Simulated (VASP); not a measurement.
Set up this calculation in VASP 6.6.1, as the native input.

| Quantity | Value |
| --- | --- |
| Task | single point |
| Functional | PBE |
| Potentials or basis | VASP PAW PBE potentials, release 64 (Ga_d, Mo_sv, Ru_pv) |
| Cutoff | 500 eV |
| k mesh | 4 × 4 × 4 |
| Occupations | gaussian, width 0.1 eV |
| Spin | collinear spin, ferromagnetic start |
| Starting moments | [0.0, 0.0, 0.0, 1.0, 1.0] μB |
| Dipole correction | no |
| Further INCAR settings | ALGO = Normal; EDIFF = 1e-06; NBANDS = 46 |

The structure of Ga3MoRu lies in POSCAR:

```
Ga3MoRu
1.0
    4.7531557499      0.0000000000      0.0000000000
    0.0000000000      4.7531557499      0.0000000000
    0.0000000000      0.0000000000      4.7531557499
Ga Mo Ru
3 1 1
Direct
    0.5000000000      0.5000000000      0.0000000000
    0.0000000000      0.5000000000      0.5000000000
    0.5000000000      0.0000000000      0.5000000000
    0.5000000000      0.5000000000      0.5000000000
    0.0000000000      0.0000000000      0.0000000000
```

The cell was generated, and may not be a known phase.

The input as run:

INCAR

```
PREC = Accurate
ENCUT = 500
EDIFF = 1E-6
ISMEAR = 0
SIGMA = 0.1
LREAL = F
LASPH = T
NELM = 200
ALGO = Normal
ISIF = 2
LWAVE = F
LCHARG = F
ISPIN = 2
MAGMOM = 0 0 0 1 1
LORBIT = 11
LMAXMIX = 4
GGA = PE
NBANDS = 46
GGA_COMPAT = F
```

KPOINTS

```
regular mesh
0
Gamma
  4 4 4
```

Potentials or basis: VASP PAW PBE potentials, release 64 (Ga_d, Mo_sv, Ru_pv).

The run is started by

```console
$ cat potpaw_PBE.64/Ga_d/POTCAR potpaw_PBE.64/Mo_sv/POTCAR potpaw_PBE.64/Ru_pv/POTCAR > POTCAR
$ mpirun -np 1 vasp_std > vasp.out
```

It gave:

- Pressure: 2.8 GPa
- Net moment: 3.26 μB per cell
- Site moments: Ga +0.02; Mo +0.75; Ru +2.27 μB
- Valence electrons inside the program's atomic spheres: Ga 11.68; Mo 12.92; Ru 12.17

It took 2.1 min on 1 thread of Intel Xeon 8481C, with other jobs on the host, peak memory 0.28 GiB.
